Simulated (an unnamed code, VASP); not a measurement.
# One calculation of SnO2, two programs

```xyz
6
Lattice="4.7880 0.0000 0.0000 0.0000 4.8666 0.0000 0.0000 0.0000 3.2409" Properties=species:S:1:pos:R:3 pbc="T T T"
Sn    0.0000    0.0000    0.0000
Sn    2.3940    2.4333    1.6204
O     3.3906    3.3042    0.0000
O     0.9966    3.9957    1.6204
O     3.7914    0.8709    1.6204
O     1.3974    1.5624    0.0000
```

Alike in both runs: task relaxation of cell and atoms; functional LDA; k mesh 5 × 5 × 6; occupations fermi-dirac, width 0.05 eV; no spin polarisation.

|  | VASP | unnamed code |
| --- | --- | --- |
| version | VASP 6.6.1 | unnamed code |
| potentials or method | VASP PAW LDA potentials, release 64 (Sn_d, O), cutoff 600 eV | all-electron LAPW, scalar-relativistic |

VASP gave:

- relaxed volume (Å³/atom): 11.90
- relaxed length of the cell vector where the two differ most in proportion (Å): 3.196

What did the unnamed code give for the same quantities?

Relaxed volume (Å³/atom): 11.86; relaxed length of the cell vector where the two differ most in proportion (Å): 3.191.

LDA's correlation is that of Perdew and Zunger in VASP and of Perdew and Wang (1992) in the unnamed code. The unnamed code ran all-electron here, and VASP with PAW potentials.

Noted on the unnamed code's run: the k mesh is thin for a metal, which can move the energy by tens of meV per atom.

Run times:

- unnamed code: 60 s of wall time on 4 threads of an Arm Neoverse V2, started by `dft run input.yaml --threads 4 --pin off --max-ram 12288MiB --backend cpu --events-out ev --progress --plain --runs-dir out`.

Each time is that of a single run on a host shared with other jobs, which can slow it. The unnamed code's time covers its whole relaxation, of 7 steps. The unnamed code was a development build.
